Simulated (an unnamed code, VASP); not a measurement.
## One calculation of AgCl, two programs

File INCAR:

```
  PREC = Accurate
  ENCUT = 520
  EDIFF = 1E-8
  ISMEAR = -1
  SIGMA = 0.01
  LREAL = False
  LASPH = True
  NELM = 100
  ALGO = Normal
  ISIF = 2
  LWAVE = False
  LCHARG = False
  GGA = PS
  LEFG = True
  NBANDS = 16
```

Contents of KPOINTS:

```
Automatic mesh
0
Gamma
  9 9 9
```

POSCAR

```
AgCl
1.0
    3.3875622702      0.0000000000      0.0000000000
    0.0000000000      3.3875622702      0.0000000000
    0.0000000000      0.0000000000      3.3875622702
Ag Cl
1 1
Direct
    0.0000000000      0.0000000000      0.0000000000
    0.5000000000      0.5000000000      0.5000000000
```

Input for the unnamed code:

```yaml
crystal:
  lattice:
    - [3.3875622702, 0.0, 0.0]
    - [0.0, 3.3875622702, 0.0]
    - [0.0, 0.0, 3.3875622702]
  atoms:
    - { symbol: Ag, position: [0.0, 0.0, 0.0] }
    - { symbol: Cl, position: [0.5, 0.5, 0.5] }
kpoints:
  mp_grid: { grid: [9, 9, 9] }
scf:
  occupations: { method: fermi_dirac, width: 0.01 }
hamiltonian:
  xc: pbesol
  pseudopotentials: { kind: all_electron, datasets: crystal }
output:
  forces: true
  stress: true
  eigenvalues: true
  efg: { contact_densities: true }
```

Change from the starting cell: volume scaled by 0.96, crystal datasets.

Alike in both runs: task electric field gradients; functional PBEsol; k mesh 9 × 9 × 9; occupations fermi-dirac, width 0.01 eV; no spin polarisation.

|  | VASP | unnamed code |
| --- | --- | --- |
| version | VASP 6.6.1 | unnamed code |
| potentials or method | VASP PAW PBE potentials, release 64 (Ag, Cl), cutoff 520 eV | all-electron PAW with datasets made for the crystal, scalar-relativistic |

|  | VASP | unnamed code | unnamed code less VASP |
| --- | --- | --- | --- |
| gap on the k mesh at the Fermi level (eV) | 0.46 | 0.46 | +0.001 |
| pressure (GPa) | -2.9 | -2.8 | +0.11 |

VASP's potentials were made for PBE, not for PBEsol. The unnamed code ran all-electron here, and VASP with PAW potentials.

Cost of the runs:

|  | unnamed code | VASP |
| --- | --- | --- |
| wall time | 3.9 s | not given |
| run on | 1 thread | 1 core |
| processor | Arm Neoverse V2 | Intel Xeon 6975P-C (Granite Rapids) |
| launch command | `dft run input.yaml --threads 1 --pin off --max-ram 3072MiB --backend cpu --events-out ev --progress --plain --runs-dir out` | `mpirun -np 1 vasp_std > vasp.out` |

Each run was timed once on a shared host, so it is rough. A time includes anything else that the run computed. The unnamed code was a development build. These times show the scale of the cost.
